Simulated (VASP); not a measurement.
# NdNb (P-6m2) in VASP: single point with PBE

Aim: the single point of NdNb with PBE.

Everything below comes from runs of VASP 6.6.1. Logs are shortened: lines on timing, memory, paths and dates and some standing lists are left out, and cuts for length are marked.

### 1 The cell of the first run

The structure is hexagonal, space group P-6m2 (No. 187). Conventional cell: a = 3.323 Å, b = 3.323 Å, c = 5.385 Å, α = 90.00°, β = 90.00°, γ = 120.00°. Nd (site symmetry -6m2) has 6 Nb at 3.31 Å and 6 Nd at 3.32 Å within 4.3 Å. Within 4.3 Å of Nb (site symmetry -6m2) lie 6 Nd at 3.31 Å and 6 Nb at 3.32 Å.

### 2 Single point, PBE

Input file INCAR:

```
SYSTEM = NdNb
PREC = Accurate ; ENCUT = 520
EDIFF = 1E-7 ; ISMEAR = 0
SIGMA = 0.1 ; LREAL = .False.
LASPH = .True. ; NELM = 60
ALGO = Normal ; ISIF = 2
LWAVE = .False. ; LCHARG = .False.
GGA = PE ; NBANDS = 20
```

Input file KPOINTS:

```
Automatic mesh
0
Gamma
  6 6 4
  0 0 0
```

Input file POSCAR:

```
NdNb
1.0
    3.3233392900      0.0000000000      0.0000000000
   -1.6616696400      2.8780962500      0.0000000000
    0.0000000000      0.0000000000      5.3854395400
Nd Nb
1 1
Direct
    0.3333333300      0.6666666700      0.0000000000
    0.0000000000      0.0000000000      0.5000000000
```

Potentials or basis: VASP PAW PBE potentials, release 64 (Nd, Nb_sv).

The run is started by

```bash
$ cat potpaw_PBE.64/Nd/POTCAR potpaw_PBE.64/Nb_sv/POTCAR > POTCAR
$ mpirun -np 1 vasp_std > vasp.out
```

OUTCAR:

```text
SYSTEM = NdNb
   PREC = Accurate
   ENCUT = 520
   EDIFF = 1E-7
   ISMEAR = 0
   LREAL = .False.
   LASPH = .True.
   NELM = 60
   ISIF = 2
   GGA = PE

 ion  position               nearest neighbor table
   1  0.333  0.667  0.000-
   2  0.000  0.000  0.500-

  LATTYP: Found a hexagonal cell.
 ALAT       =     3.3233392900
 C/A-ratio  =     1.6204904375

  Lattice vectors:

 A1 = (   3.3233392900,   0.0000000000,   0.0000000000)
 A2 = (  -1.6616696400,   2.8780962500,   0.0000000000)
 A3 = (   0.0000000000,   0.0000000000,   5.3854395400)

Analysis of symmetry for initial positions (statically):
=====================================================================
 Subroutine PRICEL returns:
 Original cell was already a primitive cell.

 Routine SETGRP: Setting up the symmetry group for a
 hexagonal supercell.

 Subroutine GETGRP returns: Found 12 space group operations
 (whereof 12 operations were pure point group operations)
 out of a pool of 24 trial point group operations.

The static configuration has the point symmetry D_3h.

Analysis of symmetry for dynamics (positions and initial velocities):
=====================================================================
 Subroutine PRICEL returns:
 Original cell was already a primitive cell.

 Routine SETGRP: Setting up the symmetry group for a
 hexagonal supercell.

 Subroutine GETGRP returns: Found 12 space group operations
 (whereof 12 operations were pure point group operations)
 out of a pool of 24 trial point group operations.

The dynamic configuration has the point symmetry D_3h.

 Subroutine INISYM returns: Found 12 space group operations
 (whereof 12 operations are pure point group operations),
 and found     1 'primitive' translations

----------------------------------------------------------------------------------------

                                     Primitive cell

  volume of cell :      51.5111

  direct lattice vectors                    reciprocal lattice vectors
     3.323339290  0.000000000  0.000000000     0.300902169  0.173725948  0.000000000
    -1.661669640  2.878096250  0.000000000     0.000000000  0.347451896  0.000000000
     0.000000000  0.000000000  5.385439540     0.000000000  0.000000000  0.185685865

  length of vectors
     3.323339290  3.323339287  5.385439540     0.347451896  0.347451896  0.185685865

  position of ions in fractional coordinates (direct lattice)
     0.333333330  0.666666670  0.000000000
     0.000000000  0.000000000  0.500000000

  ion indices of the primitive-cell ions
   primitive index   ion index
                 1           1
                 2           2

----------------------------------------------------------------------------------------

 KPOINTS: Automatic mesh

Automatic generation of k-mesh.
 Grid dimensions read from file:
 generate k-points for:    6    6    4

 Generating k-lattice:

  Cartesian coordinates                     Fractional coordinates (reciprocal lattice)
     0.050150361  0.028954325  0.000000000     0.166666667  0.000000000  0.000000000
     0.000000000  0.057908649  0.000000000     0.000000000  0.166666667  0.000000000
     0.000000000  0.000000000  0.046421466     0.000000000  0.000000000  0.250000000

  Length of vectors
     0.057908649  0.057908649  0.046421466

  Shift w.r.t. Gamma in fractional coordinates (k-lattice)
     0.000000000  0.000000000  0.000000000

 Subroutine IBZKPT returns following result:
 ===========================================

 Found     21 irreducible k-points:

 Following reciprocal coordinates:
            Coordinates               Weight
  0.000000  0.000000  0.000000      1.000000
  0.166667 -0.000000  0.000000      6.000000
  0.333333  0.000000  0.000000      6.000000
  0.500000 -0.000000  0.000000      3.000000
  0.166667  0.166667  0.000000      6.000000
  0.333333  0.166667  0.000000     12.000000
[... 13 lines left out ...]
  0.333333  0.166667  0.500000     12.000000
  0.333333  0.333333  0.500000      2.000000
   k-points           NKPTS =     21   k-points in BZ     NKDIM =     21   number of bands    NBANDS=     20
   number of dos      NEDOS =    301   number of ions     NIONS =      2
   total plane-waves  NPLWV =  31360
   dimension x,y,z NGX =    28 NGY =   28 NGZ =   40
   dimension x,y,z NGXF=    56 NGYF=   56 NGZF=   80
   ions per type =               1   1
   NGX,Y,Z   is equivalent  to a cutoff of  14.01, 14.01, 12.35 a.u.
   NGXF,Y,Z  is equivalent  to a cutoff of  28.01, 28.01, 24.70 a.u.
 SYSTEM =  NdNb
   PREC   = accura    normal or accurate (medium, high low for compatibility)
   ISTART =      0    job   : 0-new  1-cont  2-samecut
   ICHARG =      2    charge: 1-file 2-atom 10-const
   ISPIN  =      1    spin polarized calculation?
   LNONCOLLINEAR =      F non collinear calculations
   LSORBIT =      F    spin-orbit coupling
   LASPH  =      T    aspherical Exc in radial PAW
   ENCUT  =  520.0 eV  38.22 Ry    6.18 a.u.   6.18  6.18 10.01*2*pi/ulx,y,z
   NELM   =     60;   NELMIN=  2; NELMDL= -5     # of ELM steps
   EDIFF  = 0.1E-06   stopping-criterion for ELM
   LREAL  =      F    real-space projection
   EDIFFG = 0.1E-05   stopping-criterion for IOM
   NSW    =      0    number of steps for IOM
   IBRION =     -1    ionic relax: 0-MD 1-quasi-New 2-CG
   NFREE  =      0    steps in history (QN), initial steepest desc. (CG)
   ISIF   =      2    stress and relaxation
   ISYM   =      2    0-nonsym 1-usesym 2-fastsym
   POTIM  = 0.5000    time-step for ionic-motion
   TEBEG  =    0.0;   TEEND  =   0.0 temperature during run
   PSTRESS=    0.0 pullay stress
   NELECT =      27.0000    total number of electrons
   NUPDOWN=      -1.0000    fix difference up-down
   EMIN   =  10.00;   EMAX   =-10.00  energy-range for DOS
   EFERMI =   0.00;   METHOD = LEGACY
   ISMEAR =     0;   SIGMA  =   0.10  broadening in eV -4-tet -1-fermi 0-gaus
   EFERMI_NEDOS =   21; number of points for ismear=-14 and -15
   IALGO  =     38    algorithm
   IMIX   =      4    mixing-type and parameters
     AMIX     =   0.40;   BMIX     =  1.00
     AMIX_MAG =   1.60;   BMIX_MAG =  1.00
  volume/ion in A,a.u.               =      25.76       173.81
  Fermi-wavevector in a.u.,A,eV,Ry     =   1.319965  2.494372 23.705529  1.742307
  Thomas-Fermi vector in A             =   2.449825
   LORBIT       =      0    0 simple, 1 ext, 2 COOP (PROOUT), +10 PAW based schemes
   GGA     = PE    functional components
   LHFCALC =     F    Hartree Fock is set to
   AEXX    =    0.0000 exact exchange contribution
   IVDW    =     0    specifies the selected vdW correction
   LEPSILON=     F    determine dielectric tensor
   LRPA    =     F    only Hartree local field effects (RPA)
 non-spin polarized calculation
 Gauss-broadening in eV      SIGMA  =   0.10
  energy-cutoff  :      520.00
  volume of cell :       51.51
 maximum number of plane-waves:      1404
 NGX is ok and might be reduce to    28
   NGX = 13   NGY = 13   NGZ = 21

 number of electron      27.0000000 magnetization

 Free energy of the ion-electron system (eV)
  ---------------------------------------------------
  ext. energy  EPLUGINS =         0.00000000
  ---------------------------------------------------
  free energy    TOTEN  =       -14.13432902 eV

  energy without entropy =      -14.04766133  energy(sigma->0) =      -14.09099518

 E-fermi :   6.9252     XC(G=0): -11.0337

 val. band max:        6.9194642593   @ k =   0.5000  -0.0000   0.5000
 cond. band min:       6.9256927259   @ k =   0.0000   0.0000   0.2500
 fundamental gap:      0.0062284667
 Fermi energy:         6.9251760725

 k-point     1 :       0.0000    0.0000    0.0000
  band No.  band energies     occupation
      1     -48.2160      2.00000
      2     -29.9312      2.00000
      3     -24.2762      2.00000
      4     -24.0303      2.00000
      5     -24.0303      2.00000
      6     -11.2033      2.00000
[... 12 lines left out ...]
     19       7.5988      0.00000
     20       8.0265      0.00000

 k-point     2 :       0.1667   -0.0000    0.0000
  band No.  band energies     occupation
      1     -48.2080      2.00000
      2     -29.8668      2.00000
      3     -24.2637      2.00000
      4     -24.1079      2.00000
      5     -24.0491      2.00000
      6     -11.1312      2.00000
[... 12 lines left out ...]
     19       7.6472      0.00000
     20       8.0325      0.00000

 k-point     3 :       0.3333    0.0000    0.0000
  band No.  band energies     occupation
      1     -48.1921      2.00000
      2     -29.7345      2.00000
      3     -24.2602      2.00000
      4     -24.2387      2.00000
      5     -24.0864      2.00000
      6     -11.6716      2.00000
[... 12 lines left out ...]
     19       7.3449      0.00000
     20       7.7680      0.00000

 k-point     4 :       0.5000   -0.0000    0.0000
  band No.  band energies     occupation
      1     -48.1841      2.00000
      2     -29.6664      2.00000
      3     -24.3350      2.00000
      4     -24.2261      2.00000
      5     -24.1049      2.00000
      6     -12.0946      2.00000
[... 12 lines left out ...]
     19       7.4594      0.00000
     20       7.7755      0.00000

 k-point     5 :       0.1667    0.1667    0.0000
  band No.  band energies     occupation
      1     -48.1961      2.00000
      2     -29.7681      2.00000
      3     -24.2449      2.00000
      4     -24.2080      2.00000
      5     -24.0919      2.00000
      6     -11.3584      2.00000
[... 12 lines left out ...]
     19       7.2007      0.00010
     20       7.7827      0.00000

 k-point     6 :       0.3333    0.1667    0.0000
  band No.  band energies     occupation
      1     -48.1841      2.00000
      2     -29.6666      2.00000
      3     -24.2967      2.00000
      4     -24.2261      2.00000
      5     -24.1447      2.00000
      6     -11.8747      2.00000
[... 12 lines left out ...]
     19       7.3548      0.00000
     20       7.4771      0.00000

 k-point     7 :       0.3333    0.3333    0.0000
  band No.  band energies     occupation
      1     -48.1801      2.00000
      2     -29.6324      2.00000
      3     -24.2452      2.00000
      4     -24.2443      2.00000
      5     -24.2199      2.00000
      6     -11.5777      2.00000
[... 12 lines left out ...]
     19       7.2740      0.00000
     20       7.4105      0.00000
[... 208 lines left out ...]
 k-point    17 :       0.3333    0.0000    0.5000
  band No.  band energies     occupation
      1     -48.1921      2.00000
      2     -29.7355      2.00000
      3     -24.2635      2.00000
      4     -24.2341      2.00000
      5     -24.0862      2.00000
      6     -11.6552      2.00000
[... 12 lines left out ...]
     19       7.3817      0.00000
     20       7.7150      0.00000

 k-point    18 :       0.5000   -0.0000    0.5000
  band No.  band energies     occupation
      1     -48.1841      2.00000
      2     -29.6657      2.00000
      3     -24.3394      2.00000
      4     -24.2264      2.00000
      5     -24.1047      2.00000
      6     -12.0749      2.00000
[... 12 lines left out ...]
     19       7.2649      0.00000
     20       8.4402      0.00000

 k-point    19 :       0.1667    0.1667    0.5000
  band No.  band energies     occupation
      1     -48.1961      2.00000
      2     -29.7700      2.00000
      3     -24.2380      2.00000
      4     -24.2105      2.00000
      5     -24.0919      2.00000
      6     -11.3451      2.00000
[... 12 lines left out ...]
     19       7.4496      0.00000
     20       7.9149      0.00000

 k-point    20 :       0.3333    0.1667    0.5000
  band No.  band energies     occupation
      1     -48.1841      2.00000
      2     -29.6660      2.00000
      3     -24.3003      2.00000
      4     -24.2262      2.00000
      5     -24.1451      2.00000
      6     -11.8584      2.00000
[... 12 lines left out ...]
     19       7.3819      0.00000
     20       7.7100      0.00000

 k-point    21 :       0.3333    0.3333    0.5000
  band No.  band energies     occupation
      1     -48.1801      2.00000
      2     -29.6310      2.00000
      3     -24.2492      2.00000
      4     -24.2447      2.00000
      5     -24.2222      2.00000
      6     -11.5562      2.00000
[... 12 lines left out ...]
     19       7.4459      0.00000
     20       7.4769      0.00000

------------------------ aborting loop because EDIFF is reached ----------------------------------------

  FORCE on cell =-STRESS in cart. coord.  units (eV):
  Direction    XX          YY          ZZ          XY          YZ          ZX
  --------------------------------------------------------------------------------------
  -------------------------------------------------------------------------------------
  Total       -4.2905617     -4.2905617     -2.8277779     -0.0000000     -0.0000000      0.0000000
  in kB     -133.4515382   -133.4515381    -87.9538249     -0.0000002     -0.0000000      0.0000000
  external PRESSURE =    -118.2856337 kB  Pullay stress =       0.0000000 kB

 VOLUME and BASIS-vectors are now :
 -----------------------------------------------------------------------------
  energy-cutoff  :      520.00
  volume of cell :       51.51
      direct lattice vectors                 reciprocal lattice vectors
     3.323339290  0.000000000  0.000000000     0.300902169  0.173725948  0.000000000
    -1.661669640  2.878096250  0.000000000     0.000000000  0.347451896  0.000000000
     0.000000000  0.000000000  5.385439540     0.000000000  0.000000000  0.185685865

 POSITION                                       TOTAL-FORCE (eV/Angst)
 -----------------------------------------------------------------------------------
     -0.00000      1.91873      0.00000        -0.000000      0.000000      0.000000
      0.00000      0.00000      2.69272         0.000000     -0.000000      0.000000
 -----------------------------------------------------------------------------------
    total drift:                                0.000025     -0.000015     -0.000000

  FREE ENERGIE OF THE ION-ELECTRON SYSTEM (eV)
  ---------------------------------------------------
  free  energy   TOTEN  =       -14.1343290244 eV

  energy  without entropy=      -14.0476613350  energy(sigma->0) =      -14.09099518
```

It took 26 s on 1 thread of Intel Xeon 6975P-C (Granite Rapids), shared host; peak memory 0.19 GiB.

Results:

```
Free energy : -14.1343 eV
Pressure    : -11.8 GPa
```

Stress tensor (GPa, compression positive):
```
-13.35   0.00   0.00
  0.00 -13.35   0.00
  0.00   0.00  -8.80
```

Caveat: the k points lie up to 0.36 Å⁻¹ apart; spin-orbit coupling is left out, which moves the levels of the heavy elements; without U or exact exchange the f levels are misplaced, which can close gaps and shift moments and volumes. Spin polarisation is off, so any magnetic state and its effect on volume and gap are missing.
